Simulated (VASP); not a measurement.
A run of VASP 6.6.1 is set up as follows.

Contents of INCAR:

```
  ALGO = Normal
  DIPOL = 0.5 0.5 0.408
  EDIFF = 1E-6
  ENCUT = 400
  GGA = PE
  GGA_COMPAT = F
  IDIPOL = 3
  ISIF = 2
  ISMEAR = 0
  IVDW = 12
  LASPH = T
  LCHARG = T
  LDIPOL = T
  LELF = T
  LREAL = Auto
  LVACPOTAV = T
  LVHAR = T
  LWAVE = F
  NBANDS = 78
  NELM = 120
  NELMDL = -8
  PREC = Accurate
  SIGMA = 0.1
```

KPOINTS

```
k-points
0
Gamma
  3 3 1
```

The input POSCAR:

```
Al
1.0
    8.4486369629      0.0000000000      0.0000000000
    0.0000000000      8.4486369629      0.0000000000
    0.0000000000      0.0000000000     27.2557884882
Al
36
Direct
    0.1666666667      0.1666666667      0.2935156326
    0.1666666667      0.5000000000      0.2935156326
    0.1666666667      0.8333333333      0.2935156326
    0.5000000000      0.1666666667      0.2935156326
    0.5000000000      0.5000000000      0.2935156326
    0.5000000000      0.8333333333      0.2935156326
    0.8333333333      0.1666666667      0.2935156326
    0.8333333333      0.5000000000      0.2935156326
    0.8333333333      0.8333333333      0.2935156326
    0.3333333333      0.3333333333      0.3665776476
    0.3333333333      0.6666666667      0.3665776476
    0.3333333333      0.0000000000      0.3665776476
    0.6666666667      0.3333333333      0.3665776476
    0.6666666667      0.6666666667      0.3665776476
    0.6666666667      0.0000000000      0.3665776476
    0.0000000000      0.3333333333      0.3665776476
    0.0000000000      0.6666666667      0.3665776476
    0.0000000000      0.0000000000      0.3665776476
    0.5033419938      0.5000080183      0.4476860593
    0.5043965660      0.8319921395      0.4505933549
    0.5025187049      0.1642884841      0.4466989805
    0.8360872302      0.4983273784      0.4471323549
    0.8358332008      0.8315332423      0.4480132405
    0.8348929202      0.1634758237      0.4471592449
    0.1703306465      0.4996431241      0.4467800426
    0.1718215407      0.8321809056      0.4473399326
    0.1683868299      0.1660059089      0.4462456758
    0.6756994775      0.6594200334      0.5261077503
    0.6664127383     -0.0054630648      0.5303677984
    0.6694065430      0.3252987440      0.5219183855
    0.0092477341      0.6644358858      0.5222258542
    0.0008337912     -0.0027042235      0.5235341160
    0.0013728899      0.3322398999      0.5235955233
    0.3403308815      0.6678093435      0.5281064690
    0.3310422510      0.0078173455      0.5219797963
    0.3368675419      0.3366725498      0.5235832336
```

Potentials or basis: VASP PAW PBE potentials, release 64 (Al).

Command:

```bash
$ cat potpaw_PBE.64/Al/POTCAR > POTCAR
$ mpirun -np 1 vasp_std > vasp.out
```

Q: Predict the band gap on the k mesh.

A: Zero (bands 54 and 55 overlap by 0.36 eV).

Q: What does it give for the dispersion energy per atom?

A: -0.241 eV.

Q: Estimate the largest force.

A: 0.466 eV/Å.

Forces in eV/Å, atoms in the order of the input:
```
Al   0.000 -0.005 -0.453
Al   0.001  0.006 -0.448
Al  -0.002  0.002 -0.447
Al   0.000 -0.001 -0.446
Al   0.001  0.005 -0.438
Al   0.000  0.000 -0.417
Al  -0.007 -0.004 -0.440
Al  -0.008  0.006 -0.447
Al  -0.007  0.001 -0.435
Al   0.033  0.001  0.399
Al   0.037  0.021  0.460
Al   0.029 -0.036  0.404
Al  -0.002  0.010  0.397
Al  -0.015  0.023  0.457
Al  -0.008 -0.036  0.464
Al  -0.013  0.002  0.402
Al  -0.009  0.019  0.414
Al   0.001 -0.030  0.409
Al  -0.025  0.031  0.008
Al   0.023 -0.012 -0.080
Al   0.028 -0.004  0.025
Al   0.002  0.008 -0.029
Al  -0.043  0.023  0.016
Al   0.002 -0.041  0.041
Al   0.034 -0.010  0.046
Al  -0.001 -0.022 -0.027
Al  -0.041  0.053  0.027
Al  -0.031  0.027 -0.036
Al   0.012 -0.010 -0.257
Al  -0.004  0.065  0.153
Al  -0.057  0.003  0.142
Al  -0.027  0.046  0.047
Al   0.058 -0.041  0.018
Al   0.005  0.057 -0.153
Al   0.083 -0.149  0.200
Al  -0.047 -0.007  0.022
```

The PBE+D3(BJ) single point behind this (36 atoms in its input) needed 38 min of wall time on one MPI rank of virtual AMD Turin. The host was shared, so the time is rough.
